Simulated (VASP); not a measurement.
# ZrTeSe in VASP: further runs

Runs on ZrTeSe. Level: PBE+D3(BJ). Tasks: single point.

Everything below comes from runs of VASP 6.6.1. Logs are shortened: lines on timing, memory, paths and dates and some standing lists are left out, and cuts for length are marked.

### 1 The cell of the first run

The cell holds a slab with vacuum, 3 atoms: a = 3.821 Å, b = 3.821 Å, c = 32.000 Å, α = 90.00°, β = 90.00°, γ = 120.00°.

### 2 Single point, PBE+D3(BJ)

INCAR reads:

```
PREC = Accurate
ENCUT = 400
EDIFF = 1E-6
ISMEAR = 0
SIGMA = 0.1
LREAL = False
LASPH = True
NELM = 120
ALGO = Normal
ISIF = 2
LWAVE = False
LCHARG = True
LDIPOL = True
IDIPOL = 3
DIPOL = 0.5 0.5 0.500
GGA = PE
IVDW = 12
LELF = True
LVHAR = True
LVACPOTAV = True
NBANDS = 19
GGA_COMPAT = False
NELMDL = -8
```

KPOINTS reads:

```
Automatic mesh
0
Gamma
  6 6 1
```

POSCAR reads:

```
ZrTeSe
1.0
    3.8210594999      0.0000000000      0.0000000000
   -1.9105297499      3.3091345963      0.0000000000
    0.0000000000      0.0000000000     32.0000000000
Zr Se Te
1 1 1
Direct
    0.0000000000      0.0000000000      0.5041546026
    0.3333333333      0.6666666667      0.5513060488
    0.6666666667      0.3333333333      0.4445393487
```

Potentials or basis: VASP PAW PBE potentials, release 64 (Zr_sv, Se, Te).

Launch:

```console
$ cat potpaw_PBE.64/Zr_sv/POTCAR potpaw_PBE.64/Se/POTCAR potpaw_PBE.64/Te/POTCAR > POTCAR
$ mpirun -np 1 vasp_std > vasp.out
```

OUTCAR:

```text
PREC = Accurate
   ENCUT = 400
   EDIFF = 1E-6
   ISMEAR = 0
   LREAL = False
   LASPH = True
   NELM = 120
   ISIF = 2
   GGA = PE
   IVDW = 12
   NELMDL = -8
 IVDW          = 12

 ion  position               nearest neighbor table
   1  0.000  0.000  0.504-   2 2.67   2 2.67   2 2.67   3 2.92   3 2.92   3 2.92
   2  0.333  0.667  0.551-   1 2.67   1 2.67   1 2.67
   3  0.667  0.333  0.445-   1 2.92   1 2.92   1 2.92

  LATTYP: Found a hexagonal cell.
 ALAT       =     3.8210594999
 C/A-ratio  =     8.3746405940

  Lattice vectors:

 A1 = (   3.8210594999,   0.0000000000,   0.0000000000)
 A2 = (  -1.9105297499,   3.3091345963,   0.0000000000)
 A3 = (   0.0000000000,   0.0000000000,  32.0000000000)

Analysis of symmetry for initial positions (statically):
=====================================================================
 Subroutine PRICEL returns:
 Original cell was already a primitive cell.

 Routine SETGRP: Setting up the symmetry group for a
 hexagonal supercell.

 Subroutine GETGRP returns: Found  6 space group operations
 (whereof  6 operations were pure point group operations)
 out of a pool of 24 trial point group operations.

The static configuration has the point symmetry C_3v.

Analysis of symmetry for dynamics (positions and initial velocities):
=====================================================================
 Subroutine PRICEL returns:
 Original cell was already a primitive cell.

 Routine SETGRP: Setting up the symmetry group for a
 hexagonal supercell.

 Subroutine GETGRP returns: Found  6 space group operations
 (whereof  6 operations were pure point group operations)
 out of a pool of 24 trial point group operations.

The dynamic configuration has the point symmetry C_3v.

 Subroutine INISYM returns: Found  6 space group operations
 (whereof  6 operations are pure point group operations),
 and found     1 'primitive' translations

----------------------------------------------------------------------------------------

                                     Primitive cell

  volume of cell :     404.6208

  direct lattice vectors                    reciprocal lattice vectors
     3.821059500  0.000000000  0.000000000     0.261707519  0.151096906  0.000000000
    -1.910529750  3.309134596  0.000000000     0.000000000  0.302193813  0.000000000
     0.000000000  0.000000000 32.000000000     0.000000000  0.000000000  0.031250000

  length of vectors
     3.821059500  3.821059500 32.000000000     0.302193813  0.302193813  0.031250000

  position of ions in fractional coordinates (direct lattice)
     0.000000000  0.000000000  0.504154603
     0.333333333  0.666666667  0.551306049
[... 68 lines left out ...]
   ISYM   =      2    0-nonsym 1-usesym 2-fastsym
   POTIM  = 0.5000    time-step for ionic-motion
   TEBEG  =    0.0;   TEEND  =   0.0 temperature during run
   PSTRESS=    0.0 pullay stress
   NELECT =      24.0000    total number of electrons
   NUPDOWN=      -1.0000    fix difference up-down
   EMIN   =  10.00;   EMAX   =-10.00  energy-range for DOS
   EFERMI =   0.00;   METHOD = LEGACY
   ISMEAR =     0;   SIGMA  =   0.10  broadening in eV -4-tet -1-fermi 0-gaus
   EFERMI_NEDOS =   21; number of points for ismear=-14 and -15
   IALGO  =     38    algorithm
   IMIX   =      4    mixing-type and parameters
     AMIX     =   0.40;   BMIX     =  1.00
     AMIX_MAG =   1.60;   BMIX_MAG =  1.00
  volume/ion in A,a.u.               =     134.87       910.17
  Fermi-wavevector in a.u.,A,eV,Ry     =   0.638453  1.206502  5.546043  0.407623
  Thomas-Fermi vector in A             =   1.703799
   LORBIT       =      0    0 simple, 1 ext, 2 COOP (PROOUT), +10 PAW based schemes
   GGA     = PE    functional components
   LHFCALC =     F    Hartree Fock is set to
   AEXX    =    0.0000 exact exchange contribution
   IVDW    =    12    specifies the selected vdW correction
   LEPSILON=     F    determine dielectric tensor
   LRPA    =     F    only Hartree local field effects (RPA)
 non-spin polarized calculation
 Gauss-broadening in eV      SIGMA  =   0.10
  energy-cutoff  :      400.00
  volume of cell :      404.62
 maximum number of plane-waves:      7401
 NGX is ok and might be reduce to    28
   NGX = 13   NGY = 13   NGZ =105

 dipolmoment           0.000000      0.000000     -0.009027 electrons x Angstroem

 number of electron      24.0000002 magnetization

 dipolmoment           0.000000      0.000000      0.005213 electrons x Angstroem

 Free energy of the ion-electron system (eV)
  ---------------------------------------------------
  ext. energy  EPLUGINS =         0.00000000
  ---------------------------------------------------
  free energy    TOTEN  =       -18.49959571 eV

  energy without entropy =      -18.49404600  energy(sigma->0) =      -18.49682085

 E-fermi :  -2.7035     XC(G=0):  -2.3159

 val. band max:       -2.7266812991   @ k =   0.5000  -0.0000   0.0000
 cond. band min:      -2.5568263070   @ k =   0.3333   0.0000   0.0000
 fundamental gap:      0.1698549921
 Fermi energy:        -2.7034801601

 k-point     1 :       0.0000    0.0000    0.0000
  band No.  band energies     occupation
      1     -52.3599      2.00000
      2     -30.3978      2.00000
      3     -30.3265      2.00000
      4     -30.3265      2.00000
      5     -15.9018      2.00000
      6     -14.0025      2.00000
[... 131 lines left out ...]
      6     -12.9111      2.00000
[... 11 lines left out ...]
     18       3.0139      0.00000
     19       4.1968      0.00000

------------------------ aborting loop because EDIFF is reached ----------------------------------------

 Edisp (eV)   -0.90313

 E8    (eV) :    -0.4454

  FORCE on cell =-STRESS in cart. coord.  units (eV):
  Direction    XX          YY          ZZ          XY          YZ          ZX
  --------------------------------------------------------------------------------------
  -------------------------------------------------------------------------------------
  Total      -0.00804    -0.00804     0.05700    -0.00000     0.00000     0.00000
  in kB      -0.03183    -0.03183     0.22571    -0.00000     0.00000     0.00000
  external pressure =        0.05 kB  Pullay stress =        0.00 kB

 VOLUME and BASIS-vectors are now :
 -----------------------------------------------------------------------------
  energy-cutoff  :      400.00
  volume of cell :      404.62
      direct lattice vectors                 reciprocal lattice vectors
     3.821059500  0.000000000  0.000000000     0.261707519  0.151096906  0.000000000
    -1.910529750  3.309134596  0.000000000     0.000000000  0.302193813  0.000000000
     0.000000000  0.000000000 32.000000000     0.000000000  0.000000000  0.031250000

 POSITION                                       TOTAL-FORCE (eV/Angst)
 -----------------------------------------------------------------------------------
      0.00000      0.00000     16.13295         0.000000     -0.000000      0.021315
     -0.00000      2.20609     17.64179         0.000000      0.000000      0.017009
      1.91053      1.10304     14.22526        -0.000000     -0.000000     -0.038324
 -----------------------------------------------------------------------------------
    total drift:                                0.000000     -0.000000     -0.000149

  FREE ENERGIE OF THE ION-ELECTRON SYSTEM (eV)
  ---------------------------------------------------
  free  energy   TOTEN  =       -19.4027282907 eV

  energy  without entropy=      -19.3971785822  energy(sigma->0) =      -19.39995344

 vacuum level on the upper side and lower side of the slab         2.231         2.156
```

stdout:

```text
POSCAR found type information on POSCAR ZrSeTe
 POSCAR found :  3 types and       3 ions
 scaLAPACK will be used
 LDA part: xc-table for (Slater+PW92), standard interpolation
 POSCAR, INCAR and KPOINTS ok, starting setup
 FFT: planning ... GRIDC
 FFT: planning ... GRID_SOFT
 FFT: planning ... GRID
 WAVECAR not read
 entering main loop
 -----------------------------------------------------------------------------
|                                                                             |
|           W    W    AA    RRRRR   N    N  II  N    N   GGGG   !!!           |
|           W    W   A  A   R    R  NN   N  II  NN   N  G    G  !!!           |
|           W    W  A    A  R    R  N N  N  II  N N  N  G       !!!           |
|           W WW W  AAAAAA  RRRRR   N  N N  II  N  N N  G  GGG   !            |
|           WW  WW  A    A  R   R   N   NN  II  N   NN  G    G                |
|           W    W  A    A  R    R  N    N  II  N    N   GGGG   !!!           |
|                                                                             |
|     Did not find any points to average over, which means that no vacuum     |
|     field-free region was found. Please increase the size of  your cell     |
|     in the dimension of the dipole correction to obtain accurate            |
|     workfunction values.                                                    |
|                                                                             |
 -----------------------------------------------------------------------------
```

Wall time 62 s (1 thread of AMD EPYC 9R45 (Zen 5), shared host); peak memory 0.4 GiB.

What came out:

| Item | Value |
| --- | --- |
| Free energy | -19.4027 eV |
| Largest force | 0.038 eV/Å |
| Band gap on the k mesh | zero (band 12 reaches -2.34 eV, above the bottom of band 13 at -2.73 eV) |
| Dispersion energy per atom | -0.301 eV |

Forces in eV/Å, atoms in the order of the input:
```
Zr   0.000  0.000  0.021
Se   0.000  0.000  0.017
Te   0.000  0.000 -0.038
```

Caveat: spin-orbit coupling is left out, which moves the levels of the heavy elements.

### 3 Single point, PBE+D3(BJ)

This run uses another cell than the first one, of 102.84 Å³/atom, 0.762 times its volume.

INCAR reads:

```
SYSTEM = ZrTeSe
ALGO = Normal
DIPOL = 0.5 0.5 0.258
EDIFF = 1E-6
ENCUT = 400
GGA = PE
GGA_COMPAT = .False.
IDIPOL = 3
ISIF = 2
ISMEAR = 0
IVDW = 12
LASPH = .True.
LCHARG = .False.
LDIPOL = .True.
LREAL = .False.
LWAVE = .False.
NBANDS = 19
NELM = 120
NELMDL = -8
PREC = Accurate
SIGMA = 0.1
```

KPOINTS reads:

```
k-points
0
Gamma
  9 9 1
  0 0 0
```

POSCAR reads:

```
ZrTeSe
1.0
    3.8278358438      0.0000000000      0.0000000000
   -1.9139179219      3.3150030823      0.0000000000
    0.0000000000      0.0000000000     24.3134887901
Zr Se Te
1 1 1
Direct
    0.0000000000      0.0000000000      0.2633717059
    0.3333333333      0.6666666667      0.3251999112
    0.6666666667      0.3333333333      0.1850824470
```

Potentials or basis: VASP PAW PBE potentials, release 64 (Zr_sv, Se, Te).

Launch:

```console
$ cat potpaw_PBE.64/Zr_sv/POTCAR potpaw_PBE.64/Se/POTCAR potpaw_PBE.64/Te/POTCAR > POTCAR
$ mpirun -np 1 vasp_std > vasp.out
```

It took 64 s on 1 thread of AMD EPYC 9R45 (Zen 5), shared host; peak memory 0.34 GiB.

The run converged. Its results:

```yaml
Free_energy: -19.4169 eV
Largest_force: 0.008 eV/Å
Band_gap_on_the_k_mesh: zero (band 12 reaches -1.66 eV, above the bottom of band 13 at -2.01 eV)
Dispersion_energy_per_atom: -0.300 eV
```

Forces in eV/Å, atoms in the order of the input:
```
Zr   0.000  0.000 -0.007
Se   0.000  0.000  0.008
Te   0.000  0.000 -0.001
```

Levels at points of the mesh, in eV from the Fermi level:
```
           k point  band 9  band 10  band 11  band 12  band 13  band 14  band 15  band 16
(0.00, 0.00, 0.00)   -2.67    -1.67     0.38     0.38     0.76     0.76     1.15     3.88
```

Caveat: spin-orbit coupling is left out, which moves the levels of the heavy elements.

### 4 Single point, PBE+D3(BJ)

INCAR reads:

```
SYSTEM = ZrTeSe
PREC = Accurate
ENCUT = 400
EDIFF = 1E-6
ISMEAR = 0
SIGMA = 0.1
LREAL = .False.
LASPH = .True.
NELM = 120
ALGO = Normal
ISIF = 2
LWAVE = .False.
LCHARG = .False.
LDIPOL = .True.
IDIPOL = 3
DIPOL = 0.5 0.5 0.500
GGA = PE
IVDW = 12
NBANDS = 19
GGA_COMPAT = .False.
NELMDL = -8
```

KPOINTS reads:

```
regular mesh
0
Gamma
  12 12 1
  0 0 0
```

POSCAR reads:

```
ZrTeSe
1.0
    3.8210594999      0.0000000000      0.0000000000
   -1.9105297499      3.3091345963      0.0000000000
    0.0000000000      0.0000000000     32.0000000000
Zr Se Te
1 1 1
Direct
    0.0000000000      0.0000000000      0.5041546026
    0.3333333333      0.6666666667      0.5513060488
    0.6666666667      0.3333333333      0.4445393487
```

Launch:

```console
$ cat potpaw_PBE.64/Zr_sv/POTCAR potpaw_PBE.64/Se/POTCAR potpaw_PBE.64/Te/POTCAR > POTCAR
$ mpirun -np 1 vasp_std > vasp.out
```

Run time: 2.2 min. Hardware: 1 thread of AMD EPYC 9R45 (Zen 5), shared host; peak memory 0.45 GiB.

It converged, with:

```
Free energy                : -19.4155 eV
Largest force              : 0.009 eV/Å
Band gap on the k mesh     : zero (band 12 reaches -2.33 eV, above the bottom of band 13 at -2.72 eV)
Dispersion energy per atom : -0.301 eV
```

Forces on the atoms (eV/Å):
```
Zr   0.000  0.000  0.005
Se   0.000  0.000  0.004
Te   0.000  0.000 -0.009
```

Levels at points of the mesh, in eV from the Fermi level:
| k point | band 9 | band 10 | band 11 | band 12 | band 13 | band 14 | band 15 | band 16 |
| --- | --- | --- | --- | --- | --- | --- | --- | --- |
| (0.00, 0.00, 0.00) | -2.67 | -1.71 | 0.37 | 0.37 | 0.74 | 0.74 | 1.12 | 3.86 |
| (0.50, 0.00, 0.00) | -2.93 | -2.73 | -1.87 | -0.92 | -0.02 | 2.24 | 2.58 | 4.08 |

Caveat: spin-orbit coupling is left out, which moves the levels of the heavy elements.

(Continued in part 2 of 2.)
